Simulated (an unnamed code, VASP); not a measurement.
# Two plane-wave programs on As2S

```xyz
6
Lattice="-3.5065 3.5065 2.4859 3.5065 -3.5065 2.4859 3.5065 3.5065 -2.4859" Properties=species:S:1:pos:R:3 pbc="T T T"
As    0.0000    5.2597    0.6215
As    0.0000    1.7532    0.6215
As    1.7532    3.5065    1.8644
As   -1.7532    3.5065    1.8644
S     0.0000    0.0000    2.4859
S     3.5065    0.0000    1.2430
```

Alike in both runs: task single point; functional r2SCAN; k mesh 4 × 4 × 4; occupations gaussian, width 0.1 eV; no spin polarisation.

|  | VASP | unnamed code |
| --- | --- | --- |
| version | VASP 6.6.1 | unnamed code |
| potentials or method | VASP PAW PBE potentials, release 64 (As, S) | scalar-relativistic, plane waves, PAW |
| plane-wave cutoff (eV) | 520 | 500 |
| valence electrons in the cell | 32 | 72 |

VASP gave:

| Quantity | Value |
| --- | --- |
| gap on the k mesh at the Fermi level (eV) | none |
| pressure (GPa) | -2.2 |
| traceless stress, the component that is largest in VASP (GPa) | -0.22 |

**Question.** Estimate the unnamed code's values.

**Answer.** gap on the k mesh at the Fermi level (eV): none; pressure (GPa): -2.1; traceless stress, the component that is largest in VASP (GPa): -0.20.

VASP's potentials were made for PBE, not for r2SCAN. A gap of «none» marks a metal or a gap that the smearing closes. VASP's potentials hold 32 valence electrons a cell and the unnamed code's 72, so a difference there can come from the potentials and not from the codes.

The k mesh is coarse, so the values compare programs but aren't converged.

How long it took:

|  | VASP | unnamed code |
| --- | --- | --- |
| wall time | not given | 11 s |
| run on | 1 core | 1 thread |
| processor | Intel Xeon 6975P-C (Granite Rapids) | Arm Neoverse V2 |
| launch command | `mpirun -np 1 vasp_std > vasp.out` | `dft run input.yaml --threads 1 --pin off --max-ram 2560MiB --backend cpu --events-out ev --progress --plain --runs-dir out` |

Each run was timed once on a host shared with other jobs, which can slow it. A run may also have computed things that aren't shown. The unnamed code was a development build.
